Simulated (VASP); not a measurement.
Wanted: the native input for a VASP 6.6.1 run.

```
Task                   : relaxation of cell and atoms
Functional             : PBE
Potentials or basis    : VASP PAW PBE potentials, release 64 (Be, Ag, Rh_pv)
Cutoff                 : 600 eV
k mesh                 : 12 × 12 × 2
Occupations            : gaussian, width 0.1 eV
Spin                   : no spin polarisation
Dipole correction      : no
Further INCAR settings : ALGO = Fast; EDIFF = 1e-06; IBRION = 2; EDIFFG = -0.001; NSW = 80; ISIF = 3
```

The structure of Be3AgRh4 lies in POSCAR:

```
Be3AgRh4
1.0
    2.7535852522      0.0000000000      0.0000000000
   -1.3767926261      2.3846747799      0.0000000000
    0.0000000000      0.0000000000     15.1339096399
Be Ag Rh
3 1 4
Direct
    0.6666666667      0.3333333333      0.5000000000
    0.3333333333      0.6666666667      0.2712621071
    0.3333333333      0.6666666667      0.7287378929
    0.6666666667      0.3333333333      0.0000000000
    0.0000000000      0.0000000000      0.1609945485
    0.0000000000      0.0000000000      0.6135986194
    0.0000000000      0.0000000000      0.3864013806
    0.0000000000      0.0000000000      0.8390054515
```

The input as run:

INCAR

```
SYSTEM = Be3AgRh4
  ALGO = Fast
  EDIFF = 1E-6
  EDIFFG = -0.001
  ENCUT = 600
  GGA = PE
  IBRION = 2
  ISIF = 3
  ISMEAR = 0
  LASPH = .TRUE.
  LCHARG = .FALSE.
  LREAL = .FALSE.
  LWAVE = .FALSE.
  NELM = 60
  NSW = 80
  PREC = Accurate
  SIGMA = 0.1
```

KPOINTS

```
k-points
0
G
  12 12 2
  0 0 0
```

Potentials or basis: VASP PAW PBE potentials, release 64 (Be, Ag, Rh_pv).

The run is started by

```bash
$ cat potpaw_PBE.64/Be/POTCAR potpaw_PBE.64/Ag/POTCAR potpaw_PBE.64/Rh_pv/POTCAR > POTCAR
$ mpirun -np 1 vasp_std > vasp.out
```

Results of the run:

The relaxed volume is 12.42 Å³/atom and the relaxed cell is a = 2.753 Å, b = 2.753 Å, c = 15.136 Å, α = 90.00°, β = 90.00°, γ = 120.00°. The space group after relaxing (to 0.1 Å) is P-6m2 (No. 187). The energy gained by relaxing is 0.0 meV/atom. The ionic steps are 23, the pressure after relaxing is 0.0 GPa and the band gap on the k mesh is zero (an odd number of electrons rules out a gap without spin polarisation).

It took 22 min on 1 thread of AMD EPYC 7R13 Processor (Zen 3) (shared host), peak memory 0.36 GiB.
